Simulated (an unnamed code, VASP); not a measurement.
PtC2 in VASP and in the unnamed code

```
Pt C
1.0
     3.17747    0.00000    0.00000
     0.00000    3.17747    0.00000
     0.00000    0.00000    4.91469
Pt C
1 2
Direct
  0.00000 0.00000 0.00000
  0.50000 0.00000 0.22776
  0.00000 0.50000 0.77224
```

Change from the starting cell: ordered vacancies on the cation sites of zinc blende (P-4m2, No. 115).

Alike in both runs: functional PBE; k mesh 14 × 14 × 10; occupations gaussian, width 0.1 eV; no spin polarisation.

The unnamed code relaxed the structure, and its values are those at the end. VASP's run is a single point on that final structure, the one shown.

|  | VASP | unnamed code |
| --- | --- | --- |
| version | VASP 6.6.1 | unnamed code |
| potentials or method | VASP PAW PBE potentials, release 64 (Pt, C) | scalar-relativistic, plane waves, PAW |
| plane-wave cutoff (eV) | 520 | 420 |
| valence electrons in the cell | 18 | 26 |

VASP gave:

| Property | Result |
| --- | --- |
| gap on the k mesh at the Fermi level (eV) | none |
| pressure (GPa) | 0.3 |
| rms of the force components (eV/Å) | 0.024 |

Question: Which values does the unnamed code return?

Answer: gap on the k mesh at the Fermi level (eV): none; pressure (GPa): 0.0; rms of the force components (eV/Å): 0.000.

A gap of «none» marks a metal or a gap that the smearing closes. VASP's potentials hold 18 valence electrons a cell and the unnamed code's 26, so a difference there can come from the potentials and not from the codes.

Spin-orbit coupling is off throughout.

Run times:

- unnamed code: 180 s of wall time on 1 thread of an Intel Xeon at 2.7 GHz, started by `dft run input.yaml --threads 1 --pin off --max-ram 2560MiB --backend cpu --events-out ev --progress --plain --runs-dir out`.

Each time is that of a single run on a host shared with other jobs, which can slow it. The unnamed code's time covers its whole relaxation, of 7 steps. The unnamed code was a development build. These times show the scale of the cost.
